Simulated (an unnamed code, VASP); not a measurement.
One calculation of Cs, two programs

```
Cs
1.0
    -3.00898    3.00898    3.00898
     3.00898   -3.00898    3.00898
     3.00898    3.00898   -3.00898
Cs
1
Direct
  0.00000 0.00000 0.00000
```

Alike in both runs: functional PBEsol; k mesh 12 × 12 × 12; occupations gaussian, width 0.1 eV; no spin polarisation.

The unnamed code relaxed the structure, and its values are those at the end. VASP's run is a single point on that final structure, the one shown.

|  | VASP | unnamed code |
| --- | --- | --- |
| version | VASP 6.6.1 | unnamed code |
| potentials or method | VASP PAW PBE potentials, release 64 (Cs_sv) | scalar-relativistic, plane waves, PAW |
| plane-wave cutoff (eV) | 500 | 420 |
| valence electrons in the cell | 9 | 9 |

|  | VASP | unnamed code | unnamed code less VASP |
| --- | --- | --- | --- |
| gap on the k mesh at the Fermi level (eV) | none | none | - |
| pressure (GPa) | 0.0 | 0.0 | +0.01 |

VASP's potentials were made for PBE, not for PBEsol. A gap of «none» marks a metal or a gap that the smearing closes.

Neither program's run includes spin-orbit coupling.
